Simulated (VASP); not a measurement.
# Sc12H4C in VASP: a series of runs, part 2 of 2

VASP 6.6.1.

**3. Single point, PBE+D3(BJ)**

INCAR

```
SYSTEM = Sc12H4C
PREC = Accurate ; ENCUT = 520
EDIFF = 1E-6 ; ISMEAR = 0
SIGMA = 0.1 ; LREAL = .FALSE.
LASPH = .TRUE. ; NELM = 120
ALGO = Normal ; ISIF = 2
LWAVE = .FALSE. ; LCHARG = .FALSE.
GGA = PE ; IVDW = 12
NBANDS = 84 ; GGA_COMPAT = .FALSE.
NELMDL = -8
```

KPOINTS

```
regular mesh
0
G
  4 4 1
  0 0 0
```

POSCAR

```
Sc12H4C
1.0
    6.6200000000      0.0000000000      0.0000000000
    3.3100000000      5.7330880000      0.0000000000
    0.0000000000      0.0000000000     17.2761400000
Sc C H
12 1 4
Direct
    0.0000000000      0.0000000000      0.0578833003
    0.5000000000      0.0000000000      0.0578833003
    0.0000000000      0.5000000000      0.0578833003
    0.5000000000      0.5000000000      0.0578833003
   -0.1664956117      0.3347625224      0.2004763796
    0.3312688879      0.3342495353      0.2013644252
   -0.1664965429      0.8316577384      0.2000443965
    0.3339883059      0.8327227840      0.2001715082
    0.0048902792     -0.0027458152      0.3413432051
    0.4978070240     -0.0042394256      0.3428438297
   -0.0026904719      0.5016178018      0.3422452585
    0.4970789725      0.5061284599      0.3436863790
    0.5996472073      0.2184466731      0.5382397920
    0.7144624475      0.0363149842      0.5209245815
    0.6744550320      0.3246684858      0.5183323937
    0.4259709264      0.2841104131      0.5126333197
    0.5837067842      0.2287737429      0.6014767188
```

Potentials or basis: VASP PAW PBE potentials, release 64 (Sc_sv, C, H).

Started as:

```
> cat potpaw_PBE.64/Sc_sv/POTCAR potpaw_PBE.64/C/POTCAR potpaw_PBE.64/H/POTCAR > POTCAR
> mpirun -np 1 vasp_std > vasp.out
```

OUTCAR:

```text
SYSTEM = Sc12H4C
   PREC = Accurate
   ENCUT = 520
   EDIFF = 1E-6
   ISMEAR = 0
   LREAL = .FALSE.
   LASPH = .TRUE.
   NELM = 120
   ISIF = 2
   GGA = PE
   IVDW = 12
   NELMDL = -8
 IVDW          = 12

 ion  position               nearest neighbor table
   1  0.000  0.000  0.058-   8 3.12   7 3.12   5 3.12   3 3.31   3 3.31   4 3.31   4 3.31   2 3.31
                             2 3.31
   2  0.500  0.000  0.058-   7 3.11   8 3.11   6 3.13   4 3.31   3 3.31   4 3.31   3 3.31   1 3.31
                             1 3.31
   3  0.000  0.500  0.058-   7 3.11   5 3.11   6 3.12   1 3.31   1 3.31   2 3.31   2 3.31   4 3.31
                             4 3.31
   4  0.500  0.500  0.058-   8 3.11   5 3.12   6 3.13   2 3.31   1 3.31   2 3.31   1 3.31   3 3.31
                             3 3.31
   5  0.834  0.335  0.200-  11 3.10   9 3.11   3 3.11   4 3.12   1 3.12  12 3.14   7 3.29   6 3.29
                             8 3.30   8 3.32   6 3.33   7 3.33
   6  0.331  0.334  0.201-  11 3.10  10 3.12   3 3.12  12 3.13   2 3.13   4 3.13   5 3.29   7 3.29
                             8 3.31   8 3.31   7 3.33   5 3.33
   7  0.834  0.832  0.200-  11 3.10   3 3.11   2 3.11   9 3.11   1 3.12  10 3.13   5 3.29   6 3.29
                             8 3.30   8 3.32   6 3.33   5 3.33
   8  0.334  0.833  0.200-   9 3.08  10 3.10  12 3.11   4 3.11   2 3.11   1 3.12   5 3.30   7 3.30
                             6 3.31   6 3.31   7 3.32   5 3.32
   9  0.005  0.997  0.341-   8 3.08   5 3.11   7 3.11  12 3.26  10 3.26  11 3.31  11 3.31  10 3.36
                            12 3.37
  10  0.498  0.996  0.343-   8 3.10   6 3.12   7 3.13  12 3.24   9 3.26  11 3.29  11 3.33   9 3.36
                            12 3.38
  11  0.997  0.502  0.342-   6 3.10   5 3.10   7 3.10  10 3.29  12 3.30   9 3.31   9 3.31  12 3.32
                            10 3.33
  12  0.497  0.506  0.344-   8 3.11   6 3.13   5 3.14  10 3.24   9 3.26  11 3.30  11 3.32   9 3.37
                            10 3.38
  13  0.600  0.218  0.538-  17 1.10  14 1.10  15 1.10  16 1.10
  14  0.714  0.036  0.521-  13 1.10
  15  0.674  0.325  0.518-  13 1.10
  16  0.426  0.284  0.513-  13 1.10
  17  0.584  0.229  0.601-  13 1.10

  LATTYP: Found a hexagonal cell.
 ALAT       =     6.6199998501
 C/A-ratio  =     2.6096888808

  Lattice vectors:

 A1 = (  -3.3100000000,  -5.7330880000,   0.0000000000)
 A2 = (   6.6200000000,   0.0000000000,   0.0000000000)
[... 174 lines left out ...]
 non-spin polarized calculation
 Gauss-broadening in eV      SIGMA  =   0.10
  energy-cutoff  :      520.00
  volume of cell :      655.68
 maximum number of plane-waves:     17741
 NGX is ok and might be reduce to    50

 number of electron     139.9999998 magnetization

 Free energy of the ion-electron system (eV)
  ---------------------------------------------------
  ext. energy  EPLUGINS =         0.00000000
  ---------------------------------------------------
  free energy    TOTEN  =       -93.11950247 eV

  energy without entropy =      -92.97668404  energy(sigma->0) =      -93.04809326

 E-fermi :   0.2476     XC(G=0):  -5.9000

 val. band max:        0.2473202696   @ k =   0.0000   0.5000   0.0000
 cond. band min:       0.2494328468   @ k =   0.5000   0.5000   0.0000
 fundamental gap:      0.0021125772
 Fermi energy:         0.2476110456

 k-point     1 :       0.0000    0.0000    0.0000
  band No.  band energies     occupation
      1     -49.4678      2.00000
      2     -49.4491      2.00000
      3     -49.4380      2.00000
      4     -49.4338      2.00000
      5     -49.4252      2.00000
      6     -49.4186      2.00000
[... 839 lines left out ...]
     81       0.8524      0.00000
     82       1.1133      0.00000
 [bands above 82 left out]

------------------------ aborting loop because EDIFF is reached ----------------------------------------

 Edisp (eV)   -3.52232

 E8    (eV) :    -1.7345

  FORCE on cell =-STRESS in cart. coord.  units (eV):
  Direction    XX          YY          ZZ          XY          YZ          ZX
  --------------------------------------------------------------------------------------
  -------------------------------------------------------------------------------------
  Total      -4.18756    -4.21065    -0.15017    -0.00975     0.01141     0.05991
  in kB     -10.23243   -10.28884    -0.36694    -0.02383     0.02787     0.14640
  external pressure =       -6.96 kB  Pullay stress =        0.00 kB

 VOLUME and BASIS-vectors are now :
 -----------------------------------------------------------------------------
  energy-cutoff  :      520.00
  volume of cell :      655.68
      direct lattice vectors                 reciprocal lattice vectors
     6.620000000  0.000000000  0.000000000     0.151057402 -0.087213034  0.000000000
     3.310000000  5.733088000  0.000000000     0.000000000  0.174426068  0.000000000
     0.000000000  0.000000000 17.276140000     0.000000000  0.000000000  0.057883300

 POSITION                                       TOTAL-FORCE (eV/Angst)
 -----------------------------------------------------------------------------------
      0.00000      0.00000      1.00000         0.006885     -0.004139      0.000871
      3.31000      0.00000      1.00000        -0.010163     -0.006235     -0.003874
      1.65500      2.86654      1.00000        -0.003383      0.000547     -0.014335
      4.96500      2.86654      1.00000         0.000754      0.009485     -0.005944
      6.62586      1.91922      3.46346        -0.003244      0.002185     -0.006275
      3.29937      1.91628      3.47880         0.004348      0.001411     -0.006055
[... 9 lines left out ...]
      3.76033      1.62883      8.85632        -0.028668      0.011497     -0.020936
      4.62138      1.31158     10.39120         0.003810      0.010903      0.016023
 -----------------------------------------------------------------------------------
    total drift:                                0.000021      0.000243     -0.001080

  FREE ENERGIE OF THE ION-ELECTRON SYSTEM (eV)
  ---------------------------------------------------
  free  energy   TOTEN  =       -96.6418175340 eV

  energy  without entropy=      -96.4989991039  energy(sigma->0) =      -96.57040832
```

OSZICAR:

```text
N       E                     dE             d eps       ncg     rms          rms(c)
DAV:   1     0.318637362257E+04    0.31864E+04   -0.59078E+04  1856   0.151E+03
DAV:   2     0.202267573487E+03   -0.29841E+04   -0.29487E+04  2384   0.729E+02
DAV:   3    -0.892608952551E+02   -0.29153E+03   -0.28293E+03  2880   0.341E+02
[... 22 lines left out ...]
DAV:  26    -0.931194846289E+02   -0.18825E-04   -0.16576E-05  1776   0.257E-02    0.597E-03
DAV:  27    -0.931194952999E+02   -0.10671E-04   -0.74795E-06  1704   0.161E-02    0.331E-03
DAV:  28    -0.931195008035E+02   -0.55036E-05   -0.25222E-06  1416   0.906E-03    0.144E-03
DAV:  29    -0.931195020283E+02   -0.12249E-05   -0.72002E-07  1296   0.536E-03    0.981E-04
DAV:  30    -0.931195024723E+02   -0.44399E-06   -0.23932E-07  1136   0.390E-03
   1 F= -.96641818E+02 E0= -.96570408E+02  d E =-.142818E+00
```

stdout:

```text
POSCAR found type information on POSCAR ScC H
 POSCAR found :  3 types and      17 ions
 scaLAPACK will be used
 -----------------------------------------------------------------------------
|                                                                             |
|                                                                             |
|     You have a (more or less) 'large supercell' and for larger cells it     |
|     might be more efficient to use real-space projection operators.         |
|     Therefore, try LREAL= Auto in the INCAR file.                           |
|     Mind: For very accurate calculation, you might also keep the            |
|     reciprocal projection scheme (i.e. LREAL=.FALSE.).                      |
|                                                                             |
 -----------------------------------------------------------------------------

 LDA part: xc-table for (Slater+PW92), standard interpolation
 POSCAR, INCAR and KPOINTS ok, starting setup
 FFT: planning ... GRIDC
 FFT: planning ... GRID_SOFT
 FFT: planning ... GRID
 WAVECAR not read
 entering main loop
```

Wall time 26 min (1 thread of AMD EPYC 9755, shared host); peak memory 0.83 GiB.

What came out:

| Property | Result |
| --- | --- |
| Free energy | -96.6418 eV |
| Largest force | 0.037 eV/Å |
| Band gap on the k mesh | zero (bands 70 and 71 overlap by 0.03 eV) |
| Dispersion energy per atom | -0.207 eV |

Forces in eV/Å, atoms in the order of the input:
```
Sc   0.007 -0.004  0.001
Sc  -0.010 -0.006 -0.004
Sc  -0.003  0.001 -0.014
Sc   0.001  0.009 -0.006
Sc  -0.003  0.002 -0.006
Sc   0.004  0.001 -0.006
Sc   0.002 -0.004  0.001
Sc  -0.004  0.000 -0.016
Sc   0.000  0.002  0.009
Sc   0.002  0.003  0.017
Sc  -0.002  0.001  0.011
Sc   0.001 -0.006  0.017
C    0.009 -0.009  0.006
H   -0.003 -0.026 -0.009
H    0.025  0.013  0.005
H   -0.029  0.011 -0.021
H    0.004  0.011  0.016
```

Levels at points of the mesh, in eV from the Fermi level:
```csv
k point,band 67,band 68,band 69,band 70,band 71,band 72,band 73,band 74
"(0.00, 0.00, 0.00)",-0.33,-0.26,-0.25,-0.25,0.01,0.13,0.47,0.47
"(0.50, 0.00, 0.00)",-0.14,-0.14,-0.03,-0.01,0.01,0.02,0.05,0.11
"(0.50, 0.50, 0.00)",-0.14,-0.13,-0.04,-0.01,0.00,0.02,0.06,0.11
"(0.00, 0.50, 0.00)",-0.14,-0.13,-0.04,-0.01,0.00,0.02,0.06,0.11
```

Caveat: there is no dipole correction, which matters where the two faces differ.
